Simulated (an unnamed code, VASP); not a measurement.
SiC in VASP and in the unnamed code

File INCAR:

```
SYSTEM = SiC
PREC = Accurate ; ENCUT = 520
EDIFF = 1E-7 ; ISMEAR = -1
SIGMA = 0.05 ; LREAL = .False.
LASPH = .True. ; NELM = 100
ALGO = Normal ; ISIF = 2
LWAVE = .False. ; LCHARG = .False.
GGA = B5 ; ALDAX = 1.0
AGGAX = 1.0 ; AGGAC = 1.0
ALDAC = 0.0 ; IVDW = 13
VDW_S6 = 1.0 ; VDW_S8 = 2.34076671
VDW_A1 = 0.44488865 ; VDW_A2 = 4.0933009
NBANDS = 36
```

KPOINTS

```
regular mesh
0
Gamma
  10 10 2
  0 0 0
```

POSCAR

```
SiC
1.0
    3.0742275620      0.0000000000      0.0000000000
   -1.5371137810      2.6623591657      0.0000000000
    0.0000000000      0.0000000000     15.0681848517
Si C
6 6
Direct
    0.6666666667      0.3333333333      0.4583000000
    0.3333333333      0.6666666667      0.9583000000
    0.6666666667      0.3333333333      0.7917000000
    0.3333333333      0.6666666667      0.2917000000
    0.0000000000      0.0000000000      0.6250000000
    0.0000000000      0.0000000000      0.1250000000
    0.6666666667      0.3333333333      0.3333000000
    0.3333333333      0.6666666667      0.8333000000
    0.6666666667      0.3333333333      0.6667000000
    0.3333333333      0.6666666667      0.1667000000
    0.0000000000      0.0000000000      0.5000000000
    0.0000000000      0.0000000000      0.0000000000
```

input.yaml

```yaml
crystal:
  lattice:
    - [3.074227562, 0.0, 0.0]
    - [-1.537113781, 2.6623591657, 0.0]
    - [0.0, 0.0, 15.0681848517]
  atoms:
    - { symbol: Si, position: [0.6666666667, 0.3333333333, 0.4583] }
    - { symbol: Si, position: [0.3333333333, 0.6666666667, 0.9583] }
    - { symbol: Si, position: [0.6666666667, 0.3333333333, 0.7917] }
    - { symbol: Si, position: [0.3333333333, 0.6666666667, 0.2917] }
    - { symbol: Si, position: [0.0, 0.0, 0.625] }
    - { symbol: Si, position: [0.0, 0.0, 0.125] }
    - { symbol: C, position: [0.6666666667, 0.3333333333, 0.3333] }
    - { symbol: C, position: [0.3333333333, 0.6666666667, 0.8333] }
    - { symbol: C, position: [0.6666666667, 0.3333333333, 0.6667] }
    - { symbol: C, position: [0.3333333333, 0.6666666667, 0.1667] }
    - { symbol: C, position: [0.0, 0.0, 0.5] }
    - { symbol: C, position: [0.0, 0.0, 0.0] }
hamiltonian:
  xc: blyp
  pseudopotentials: { kind: paw }
  dispersion: d4
kpoints:
  mp_grid: { grid: [10, 10, 2] }
scf:
  occupations: { method: fermi_dirac, width: 0.05 }
output:
  forces: true
  stress: true
  eigenvalues: true
```

Alike in both runs: task single point; functional BLYP; dispersion D4; k mesh 10 × 10 × 2; occupations fermi-dirac, width 0.05 eV; no spin polarisation.

|  | VASP | unnamed code |
| --- | --- | --- |
| version | VASP 6.6.1 | unnamed code |
| potentials or method | VASP PAW PBE potentials, release 64 (Si, C) | unnamed-code PAW |
| plane-wave cutoff (eV) | 520 | 420 |
| valence electrons in the cell | 48 | 48 |

```csv
,VASP,unnamed code,unnamed code less VASP
gap on the k mesh at the Fermi level (eV),2.33,2.33,-0.005
least direct gap on the mesh (eV),3.42,3.41,-0.011
pressure (GPa),1.1,0.5,-0.62
"traceless stress, the component that is largest in VASP (GPa)",0.63,0.62,-0.012
rms of the force components (eV/Å),0.041,0.039,-0.0011
```

VASP's potentials were made for PBE, not for BLYP. Atom by atom the forces differ by 0.002 eV/Å (rms over components).

Cost of the runs:

|  | VASP | unnamed code |
| --- | --- | --- |
| wall time | not given | 4.8 s |
| run on | 1 core | 2 threads |
| processor | Intel Xeon 6975P-C (Granite Rapids) | Arm Neoverse V2 |
| launch command | `mpirun -np 1 vasp_std > vasp.out` | `dft run input.yaml --threads 2 --pin off --max-ram 5120MiB --backend cpu --events-out ev --progress --plain --runs-dir out` |

Each time is that of a single run on a shared host, so it is rough. A time includes anything else that the run computed. The unnamed code was a development build. These times show the scale of the cost.
